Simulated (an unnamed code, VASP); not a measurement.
One calculation of Mg3TiN3, two programs

```xyz
7
Lattice="4.3066 0.0000 0.0000 0.0000 4.3066 0.0000 0.0000 0.0000 4.3066" Properties=species:S:1:pos:R:3 pbc="T T T"
Mg    0.0000    2.1533    2.1533
Mg    2.1533    0.0000    2.1533
Mg    2.1533    2.1533    0.0000
Ti    0.0000    0.0000    0.0000
N     2.1533    0.0000    0.0000
N     0.0000    2.1533    0.0000
N     0.0000    0.0000    2.1533
```

Alike in both runs: task single point; functional PBE; k mesh 4 × 4 × 4; occupations gaussian, width 0.1 eV; collinear spin.

|  | VASP | unnamed code |
| --- | --- | --- |
| version | VASP 6.6.1 | unnamed code |
| potentials or method | VASP PAW PBE potentials, release 64 (Mg, Ti_sv, N) | scalar-relativistic, plane waves, PAW |
| plane-wave cutoff (eV) | 600 | 420 |
| valence electrons in the cell | 33 | 57 |

|  | VASP | unnamed code | unnamed code less VASP |
| --- | --- | --- | --- |
| gap on the k mesh at the Fermi level (eV) | none | none | - |
| pressure (GPa) | -0.6 | -0.3 | +0.29 |
| net moment per atom (μB) | 0.00 | 0.02 | +0.013 |

A gap of «none» marks a metal or a gap that the smearing closes. VASP's potentials hold 33 valence electrons a cell and the unnamed code's 57, so a difference there can come from the potentials and not from the codes.

The k mesh is coarse, so the values compare programs but aren't converged.

How long it took:

|  | VASP | unnamed code |
| --- | --- | --- |
| wall time | not given | 7.8 s |
| run on | 1 core | 1 thread |
| processor | AMD EPYC 9R45 (Zen 5) | Intel Xeon at 2.7 GHz |
| launch command | `mpirun -np 1 vasp_std > vasp.out` | `dft run input.yaml --threads 1 --pin off --max-ram 2560MiB --backend cpu --events-out ev --progress --plain --runs-dir out` |

Each time is that of a single run on a host shared with other jobs, which can slow it. A time includes anything else that the run computed. The unnamed code was a development build. These times show the scale of the cost.
